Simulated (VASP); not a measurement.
# InP in VASP: further runs

InP is run at these levels: PBE+D3(BJ); tasks: single point.

Program: VASP 6.6.1. These are calculated values, not measurements. Logs are shortened: lines on timing, memory, paths and dates and some standing lists are left out, and cuts for length are marked.

### Step 1. The cell of the first run

The cell holds a slab with vacuum, 4 atoms: a = 4.203 Å, b = 4.203 Å, c = 18.508 Å, α = 90.00°, β = 90.00°, γ = 120.00°.

### Step 2. Single point, PBE+D3(BJ)

File INCAR:

```
ALGO = Normal ; DIPOL = 0.5 0.5 0.371
EDIFF = 1E-6 ; ENCUT = 400
GGA = PE ; GGA_COMPAT = False
IDIPOL = 3 ; ISIF = 2
ISMEAR = 0 ; IVDW = 12
LASPH = True ; LCHARG = True
LDIPOL = True ; LELF = True
LREAL = False ; LVACPOTAV = True
LVHAR = True ; LWAVE = False
NBANDS = 26 ; NELM = 120
NELMDL = -8 ; PREC = Accurate
SIGMA = 0.05
```

File KPOINTS:

```
k-points
0
Gamma
  9 9 1
```

File POSCAR:

```
InP
1.0
    4.2027850595      0.0000000000      0.0000000000
   -2.1013925297      3.6397186282      0.0000000000
    0.0000000000      0.0000000000     18.5084735937
In P
2 2
Direct
    0.3333333333      0.6666666667      0.2703754457
    0.6666666667      0.3333333333      0.4991483251
    0.6666666667      0.3333333333      0.2431318810
    0.3333333333      0.6666666667      0.4719047604
```

Potentials or basis: VASP PAW PBE potentials, release 64 (In_d, P).

Launch:

```
$ cat potpaw_PBE.64/In_d/POTCAR potpaw_PBE.64/P/POTCAR > POTCAR
$ mpirun -np 1 vasp_std > vasp.out
```

OUTCAR:

```text
EDIFF = 1E-6
   ENCUT = 400
   GGA = PE
   ISIF = 2
   ISMEAR = 0
   IVDW = 12
   LASPH = True
   LREAL = False
   NELM = 120
   NELMDL = -8
   PREC = Accurate
 IVDW          = 12

 ion  position               nearest neighbor table
   1  0.333  0.667  0.270-   3 2.48   3 2.48   3 2.48
   2  0.667  0.333  0.499-   4 2.48   4 2.48   4 2.48
   3  0.667  0.333  0.243-   1 2.48   1 2.48   1 2.48
   4  0.333  0.667  0.472-   2 2.48   2 2.48   2 2.48

  LATTYP: Found a hexagonal cell.
 ALAT       =     4.2027850595
 C/A-ratio  =     4.4038591866

  Lattice vectors:

 A1 = (   4.2027850595,   0.0000000000,   0.0000000000)
 A2 = (  -2.1013925297,   3.6397186282,   0.0000000000)
 A3 = (   0.0000000000,   0.0000000000,  18.5084735937)

Analysis of symmetry for initial positions (statically):
=====================================================================
 Subroutine PRICEL returns:
 Original cell was already a primitive cell.

 Routine SETGRP: Setting up the symmetry group for a
 hexagonal supercell.

 Subroutine GETGRP returns: Found  6 space group operations
 (whereof  6 operations were pure point group operations)
 out of a pool of 24 trial point group operations.

The static configuration has the point symmetry C_3v.

Analysis of symmetry for dynamics (positions and initial velocities):
=====================================================================
 Subroutine PRICEL returns:
 Original cell was already a primitive cell.

 Routine SETGRP: Setting up the symmetry group for a
 hexagonal supercell.

 Subroutine GETGRP returns: Found  6 space group operations
 (whereof  6 operations were pure point group operations)
 out of a pool of 24 trial point group operations.

The dynamic configuration has the point symmetry C_3v.

 Subroutine INISYM returns: Found  6 space group operations
 (whereof  6 operations are pure point group operations),
 and found     1 'primitive' translations

----------------------------------------------------------------------------------------

                                     Primitive cell

  volume of cell :     283.1233

  direct lattice vectors                    reciprocal lattice vectors
     4.202785060  0.000000000  0.000000000     0.237937460  0.137373256  0.000000000
    -2.101392530  3.639718628  0.000000000     0.000000000  0.274746513  0.000000000
     0.000000000  0.000000000 18.508473594     0.000000000  0.000000000  0.054029307

[... 70 lines left out ...]
   LSORBIT =      F    spin-orbit coupling
   LASPH  =      T    aspherical Exc in radial PAW
   ENCUT  =  400.0 eV  29.40 Ry    5.42 a.u.   6.85  6.85 30.18*2*pi/ulx,y,z
   NELM   =    120;   NELMIN=  2; NELMDL= -8     # of ELM steps
   EDIFF  = 0.1E-05   stopping-criterion for ELM
   LREAL  =      F    real-space projection
[... 7 lines left out ...]
   TEBEG  =    0.0;   TEEND  =   0.0 temperature during run
   PSTRESS=    0.0 pullay stress
   NELECT =      36.0000    total number of electrons
   NUPDOWN=      -1.0000    fix difference up-down
   EMIN   =  10.00;   EMAX   =-10.00  energy-range for DOS
   EFERMI =   0.00;   METHOD = LEGACY
   ISMEAR =     0;   SIGMA  =   0.05  broadening in eV -4-tet -1-fermi 0-gaus
   EFERMI_NEDOS =   21; number of points for ismear=-14 and -15
   IALGO  =     38    algorithm
   IMIX   =      4    mixing-type and parameters
     AMIX     =   0.40;   BMIX     =  1.00
     AMIX_MAG =   1.60;   BMIX_MAG =  1.00
  volume/ion in A,a.u.               =      70.78       477.65
  Fermi-wavevector in a.u.,A,eV,Ry     =   0.823222  1.555665  9.220600  0.677695
  Thomas-Fermi vector in A             =   1.934695
   LORBIT       =      0    0 simple, 1 ext, 2 COOP (PROOUT), +10 PAW based schemes
   GGA     = PE    functional components
   LHFCALC =     F    Hartree Fock is set to
   AEXX    =    0.0000 exact exchange contribution
   IVDW    =    12    specifies the selected vdW correction
   LEPSILON=     F    determine dielectric tensor
   LRPA    =     F    only Hartree local field effects (RPA)
 non-spin polarized calculation
 Gauss-broadening in eV      SIGMA  =   0.05
  energy-cutoff  :      400.00
  volume of cell :      283.12
 maximum number of plane-waves:      5175
 NGX is ok and might be reduce to    28
   NGX = 13   NGY = 13   NGZ = 61

 number of electron      35.9999995 magnetization

 dipolmoment           0.000000      0.000000     -0.192428 electrons x Angstroem

 Free energy of the ion-electron system (eV)
  ---------------------------------------------------
  ext. energy  EPLUGINS =         0.00000000
  ---------------------------------------------------
  free energy    TOTEN  =       -15.17545657 eV

  energy without entropy =      -15.17523791  energy(sigma->0) =      -15.17534724

 E-fermi :  -1.0323     XC(G=0):  -4.1774

 val. band max:       -1.0994205122   @ k =   0.3333   0.3333   0.0000
 cond. band min:      -0.9768636455   @ k =   0.0000   0.0000   0.0000
 fundamental gap:      0.1225568667
 Fermi energy:        -1.0323442467

 k-point     1 :       0.0000    0.0000    0.0000
  band No.  band energies     occupation
      1     -16.3281      2.00000
      2     -16.1900      2.00000
      3     -16.1900      2.00000
      4     -16.0907      2.00000
      5     -16.0907      2.00000
      6     -15.0866      2.00000
[... 337 lines left out ...]
     25       4.7135      0.00000
     26       5.4431      0.00000

------------------------ aborting loop because EDIFF is reached ----------------------------------------

 Edisp (eV)   -0.71372

 E8    (eV) :    -0.3265

  FORCE on cell =-STRESS in cart. coord.  units (eV):
  Direction    XX          YY          ZZ          XY          YZ          ZX
  --------------------------------------------------------------------------------------
  -------------------------------------------------------------------------------------
  Total       0.04215     0.04215    -0.97701     0.00000     0.00000     0.00000
  in kB       0.23850     0.23850    -5.52884     0.00000     0.00000     0.00000
  external pressure =       -1.68 kB  Pullay stress =        0.00 kB

 VOLUME and BASIS-vectors are now :
 -----------------------------------------------------------------------------
  energy-cutoff  :      400.00
  volume of cell :      283.12
      direct lattice vectors                 reciprocal lattice vectors
     4.202785060  0.000000000  0.000000000     0.237937460  0.137373256  0.000000000
    -2.101392530  3.639718628  0.000000000     0.000000000  0.274746513  0.000000000
     0.000000000  0.000000000 18.508473594     0.000000000  0.000000000  0.054029307

 POSITION                                       TOTAL-FORCE (eV/Angst)
 -----------------------------------------------------------------------------------
     -0.00000      2.42648      5.00424        -0.000000      0.000000      0.202314
      2.10139      1.21324      9.23847        -0.000000     -0.000000     -0.123997
      2.10139      1.21324      4.50000         0.000000      0.000000      0.030599
     -0.00000      2.42648      8.73424         0.000000     -0.000000     -0.108916
 -----------------------------------------------------------------------------------
    total drift:                               -0.000001     -0.000001     -0.000615

  FREE ENERGIE OF THE ION-ELECTRON SYSTEM (eV)
  ---------------------------------------------------
  free  energy   TOTEN  =       -15.8891739912 eV

  energy  without entropy=      -15.8889553311  energy(sigma->0) =      -15.88906466

 vacuum level on the upper side and lower side of the slab         2.391         4.667
```

stdout:

```text
POSCAR found type information on POSCAR InP
 POSCAR found :  2 types and       4 ions
 scaLAPACK will be used
 LDA part: xc-table for (Slater+PW92), standard interpolation
 POSCAR, INCAR and KPOINTS ok, starting setup
 FFT: planning ... GRIDC
 FFT: planning ... GRID_SOFT
 FFT: planning ... GRID
 WAVECAR not read
 entering main loop
 -----------------------------------------------------------------------------
|                                                                             |
|           W    W    AA    RRRRR   N    N  II  N    N   GGGG   !!!           |
|           W    W   A  A   R    R  NN   N  II  NN   N  G    G  !!!           |
|           W    W  A    A  R    R  N N  N  II  N N  N  G       !!!           |
|           W WW W  AAAAAA  RRRRR   N  N N  II  N  N N  G  GGG   !            |
|           WW  WW  A    A  R   R   N   NN  II  N   NN  G    G                |
|           W    W  A    A  R    R  N    N  II  N    N   GGGG   !!!           |
|                                                                             |
|     Did not find any points to average over, which means that no vacuum     |
|     field-free region was found. Please increase the size of  your cell     |
|     in the dimension of the dipole correction to obtain accurate            |
|     workfunction values.                                                    |
|                                                                             |
 -----------------------------------------------------------------------------
```

Wall time 2.3 min (1 thread of Intel Xeon 8481C, shared host); peak memory 0.33 GiB.

What came out:

```yaml
Free_energy: -15.8892 eV
Largest_force: 0.202 eV/Å
Band_gap_on_the_k_mesh: 0.12 eV (least direct gap 0.19 eV)
Dispersion_energy_per_atom: -0.178 eV
```

Forces in eV/Å, atoms in the order of the input:
```
In   0.000  0.000  0.202
In   0.000  0.000 -0.124
P    0.000  0.000  0.031
P    0.000  0.000 -0.109
```

Levels at points of the mesh, in eV from the valence-band top:
| k point | band 14 | band 15 | band 16 | band 17 | band 18 | band 19 | band 20 | band 21 | band 22 | band 23 |
| --- | --- | --- | --- | --- | --- | --- | --- | --- | --- | --- |
| (0.00, 0.00, 0.00) | -1.75 | -1.32 | -1.32 | -0.07 | -0.07 | 0.12 | 1.24 | 2.39 | 3.85 | 3.85 |

Caveat: semilocal functionals underestimate gaps, and a narrow one can read as zero; spin-orbit coupling is left out, which moves the levels of the heavy elements.

### Step 3. Single point, PBE+D3(BJ)

File INCAR:

```
PREC = Accurate
ENCUT = 400
EDIFF = 1E-6
ISMEAR = 0
SIGMA = 0.05
LREAL = False
LASPH = True
NELM = 120
ALGO = Normal
ISIF = 2
LWAVE = False
LCHARG = False
LDIPOL = True
IDIPOL = 3
DIPOL = 0.5 0.5 0.385
GGA = PE
IVDW = 12
NBANDS = 26
GGA_COMPAT = False
NELMDL = -8
```

File KPOINTS:

```
regular mesh
0
Gamma
  9 9 1
```

File POSCAR:

```
InP
1.0
    4.2027850595      0.0000000000      0.0000000000
   -2.1013925297      3.6397186282      0.0000000000
    0.0000000000      0.0000000000     18.5084735937
In P
2 2
Direct
    0.3333333333      0.6666666667      0.2703754457
    0.6666666667      0.3333333333      0.5277838577
    0.6666666667      0.3333333333      0.2431318810
    0.3333333333      0.6666666667      0.5005402931
```

Potentials or basis: VASP PAW PBE potentials, release 64 (In_d, P).

Launch:

```
$ cat potpaw_PBE.64/In_d/POTCAR potpaw_PBE.64/P/POTCAR > POTCAR
$ mpirun -np 1 vasp_std > vasp.out
```

It took 2.7 min on 1 thread of Intel Xeon 8481C, shared host; peak memory 0.32 GiB.

The run converged. Its results:

```
Free energy                : -15.7873 eV
Largest force              : 0.124 eV/Å
Band gap on the k mesh     : 0.11 eV (least direct gap 0.24 eV)
Dispersion energy per atom : -0.165 eV
```

Forces on the atoms (eV/Å):
```
In   0.000  0.000  0.124
In   0.000  0.000 -0.084
P    0.000  0.000  0.031
P    0.000  0.000 -0.071
```

Levels at points of the mesh, in eV from the valence-band top:
```tsv
k point	band 14	band 15	band 16	band 17	band 18	band 19	band 20	band 21	band 22	band 23
(0.00, 0.00, 0.00)	-1.90	-1.25	-1.25	-0.13	-0.13	0.11	1.19	2.45	3.92	3.92
```

Caveat: semilocal functionals underestimate gaps, and a narrow one can read as zero; spin-orbit coupling is left out, which moves the levels of the heavy elements.
